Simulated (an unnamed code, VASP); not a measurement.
One calculation of KCd2P2, two programs

```
CELL_PARAMETERS angstrom
0.00000 3.57080 5.52179
3.08332 0.00000 5.52179
3.08332 3.57080 0.00000
ATOMIC_POSITIONS crystal
K 0.00000 0.00000 0.00000
Cd 0.37109 0.37109 0.62891
Cd 0.62891 0.62891 0.37109
P 0.75000 0.75000 0.75000
P 0.25000 0.25000 0.25000
```

Change from the starting cell: species swapped into the SrFe2As2 type (Fmmm, No. 69).

Alike in both runs: functional PBE; k mesh 4 × 4 × 4; occupations gaussian, width 0.1 eV; no spin polarisation.

The unnamed code relaxed the structure, and its values are those at the end. VASP's run is a single point on that final structure, the one shown.

|  | VASP | unnamed code |
| --- | --- | --- |
| version | VASP 6.6.1 | unnamed code |
| potentials or method | VASP PAW PBE potentials, release 64 (K_sv, Cd, P) | scalar-relativistic, plane waves, PAW |
| plane-wave cutoff (eV) | 500 | 420 |
| valence electrons in the cell | 43 | 59 |

```csv
,VASP,unnamed code,unnamed code less VASP
gap on the k mesh at the Fermi level (eV),none,none,-
pressure (GPa),0.4,0.2,-0.20
rms of the force components (eV/Å),0.018,0.013,-0.0051
```

A gap of «none» marks a metal or a gap that the smearing closes. With one functional, cell and mesh, what is left measures potentials, basis and numerics. VASP's potentials hold 43 valence electrons a cell and the unnamed code's 59, so a difference there can come from the potentials and not from the codes.

The k mesh is coarse, so the values compare programs but aren't converged.

Run times:

|  | unnamed code | VASP |
| --- | --- | --- |
| wall time | 35 s | not given |
| run on | 1 thread | 1 core |
| processor | Intel Xeon 6975P-C (Granite Rapids) | virtual AMD Turin |
| launch command | `dft run input.yaml --threads 1 --pin off --max-ram 2560MiB --backend cpu --events-out ev --progress --plain --runs-dir out` | `mpirun -np 1 vasp_std > vasp.out` |

Each time is that of a single run on a shared host, so it is rough. The unnamed code's time covers its whole relaxation, of 14 steps. The unnamed code was a development build.
